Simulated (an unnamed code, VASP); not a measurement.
TiO2 in VASP and in the unnamed code

```xyz
6
Lattice="-1.8996 1.8996 4.8490 1.8996 -1.8996 4.8490 1.8996 1.8996 -4.8490" Properties=species:S:1:pos:R:3 pbc="T T T"
Ti    0.0000    0.0000    0.0000
Ti    0.0000    1.8996    2.4245
O     0.0000    0.0000    2.0026
O     0.0000    1.8996    4.4271
O     0.0000    1.8996    0.4219
O     0.0000    0.0000    7.6954
```

Alike in both runs: functional PBE; k mesh 10 × 10 × 10; occupations gaussian, width 0.02 eV; no spin polarisation.

The unnamed code relaxed the structure, and its values are those at the end. VASP's run is a single point on that final structure, the one shown.

|  | VASP | unnamed code |
| --- | --- | --- |
| version | VASP 6.6.1 | unnamed code |
| potentials or method | VASP PAW PBE potentials, release 64 (Ti_sv, O), cutoff 600 eV | scalar-relativistic, all-electron LAPW |

VASP gave:

```
gap on the k mesh at the Fermi level (eV) : 2.11
least direct gap on the mesh (eV)         : 2.41
pressure (GPa)                            : 0.4
rms of the force components (eV/Å)        : 0.007
```

**Question.** What did the unnamed code give for the same quantities?

**Answer.** gap on the k mesh at the Fermi level (eV): 2.13; least direct gap on the mesh (eV): 2.42; pressure (GPa): 0.0; rms of the force components (eV/Å): 0.001.

The unnamed code ran all-electron here, and VASP with PAW potentials.

Time and hardware:

|  | VASP | unnamed code |
| --- | --- | --- |
| wall time | not given | 109 s |
| run on | 1 core | 4 threads |
| processor | virtual AMD Turin | Intel Xeon 6975P-C (Granite Rapids) |
| launch command | `mpirun -np 1 vasp_std > vasp.out` | `dft run input.yaml --threads 4 --pin off --max-ram 10240MiB --backend cpu --events-out ev --progress --plain --runs-dir out` |

Each run was timed once on a host shared with other jobs, which can slow it. The unnamed code's time covers its whole relaxation, of 4 steps. The unnamed code was a development build. These times show the scale of the cost.
